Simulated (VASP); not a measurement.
A run of VASP 6.6.1:

Contents of INCAR:

```
SYSTEM = PbSe
ALGO = Normal
EDIFF = 1E-6
ENCUT = 520
GGA = PE
ISIF = 2
ISMEAR = 0
IVDW = 12
LASPH = .True.
LCHARG = .False.
LREAL = .False.
LWAVE = .False.
NBANDS = 17
NELM = 100
PREC = Accurate
SIGMA = 0.03
```

Contents of KPOINTS:

```
k-points
0
Gamma
  10 10 10
  0 0 0
```

File POSCAR:

```
PbSe
1.0
   -0.0843449018      2.7297077303      3.0670873374
    2.7297077303     -0.0843449018      3.0670873374
    2.6453628285      2.6453628285      0.0000000000
Pb Se
1 1
Direct
    0.0000000000      0.0000000000      0.0000000000
    0.5000000000      0.5000000000      0.5000000000
```

Potentials or basis: VASP PAW PBE potentials, release 64 (Pb_d, Se).

The run is started by

```console
$ cat potpaw_PBE.64/Pb_d/POTCAR potpaw_PBE.64/Se/POTCAR > POTCAR
$ mpirun -np 1 vasp_std > vasp.out
```

Hardware: 1 thread of Intel(R) Xeon(R) 6975P-C (Granite Rapids) (shared host).

Estimate the wall time of this run.

Wall time 46 s on 1 thread of Intel(R) Xeon(R) 6975P-C (Granite Rapids), with other jobs on the host, peak memory 0.28 GiB. Counts: scf iterations 13, k points 171.
